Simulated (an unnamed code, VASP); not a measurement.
ZrC in VASP and in the unnamed code

POSCAR

```
ZrC
1.0
    0.0000000000      2.5455200000      2.5455200000
    2.5455200000      0.0000000000      2.5455200000
    2.5455200000      2.5455200000      0.0000000000
Zr C
1 1
Direct
    0.5000000000      0.5000000000      0.5000000000
    0.7500000000      0.7500000000      0.7500000000
```

Contents of INCAR.step1:

```
PREC = Accurate ; ENCUT = 520
EDIFF = 1E-5 ; ISMEAR = -1
SIGMA = 0.05 ; LREAL = False
LASPH = True ; NELM = 100
ALGO = Normal ; ISIF = 2
LWAVE = True ; NBANDS = 15
GGA = PE
```

File INCAR.step2:

```
PREC = Accurate ; ENCUT = 520
EDIFF = 1E-6 ; ISMEAR = -1
SIGMA = 0.05 ; LREAL = False
LASPH = True ; NELM = 100
ALGO = Normal ; ISIF = 2
LWAVE = False ; LCHARG = True
GGA = PE ; LHFCALC = True
AEXX = 0.25 ; PRECFOCK = Normal
LELF = True ; LVHAR = True
NBANDS = 15 ; ISTART = 1
```

KPOINTS

```
regular mesh
0
Gamma
  5 5 5
```

input

```
crystal:
  lattice:
    - [0.0, 2.54552, 2.54552]
    - [2.54552, 0.0, 2.54552]
    - [2.54552, 2.54552, 0.0]
  atoms:
    - { symbol: Zr, position: [0.5, 0.5, 0.5] }
    - { symbol: C, position: [0.75, 0.75, 0.75] }
hamiltonian:
  xc: pbe0
  pseudopotentials: { kind: paw }
kpoints:
  mp_grid: { grid: [5, 5, 5] }
  band_path:
    path:
      - [[0.0, 0.0, 0.0], [0.5, 0.0, 0.5], [0.5, 0.25, 0.75], [0.375, 0.375, 0.75], [0.0, 0.0, 0.0], [0.5, 0.5, 0.5], [0.625, 0.25, 0.625], [0.5, 0.25, 0.75], [0.5, 0.5, 0.5], [0.375, 0.375, 0.75]]
      - [[0.625, 0.25, 0.625], [0.5, 0.0, 0.5]]
    npoints: 4
scf:
  occupations: { method: fermi_dirac, width: 0.05 }
  n_extra_bands: 6
output:
  forces: true
  stress: true
  eigenvalues: true
  fatbands: false
  write_density: true
  write_potential: true
  elf: true
  volumetric_format: npy
```

Alike in both runs: functional PBE0; k mesh 5 × 5 × 5; occupations fermi-dirac, width 0.05 eV; no spin polarisation.

|  | VASP | unnamed code |
| --- | --- | --- |
| version | VASP 6.6.1 | unnamed code |
| potentials or method | VASP PAW PBE potentials, release 64 (Zr_sv, C) | unnamed-code PAW |
| plane-wave cutoff (eV) | 520 | 420 |
| valence electrons in the cell | 16 | 16 |
| task | single point | band structure |

|  | VASP | unnamed code | unnamed code less VASP |
| --- | --- | --- | --- |
| gap on the k mesh at the Fermi level (eV) | 2.18 | 2.14 | -0.043 |
| pressure (GPa) | -1.3 | -1.4 | -0.04 |

The k mesh is coarse, so the values compare programs but aren't converged.

How long it took:

- unnamed code: 25 s of wall time on 1 NVIDIA H100 GPU, with 2 threads of an AMD EPYC 7R13 (Zen 3).

Each time is that of a single run on a shared host, so it is rough. A run may also have computed things that aren't shown. The unnamed code was a development build.
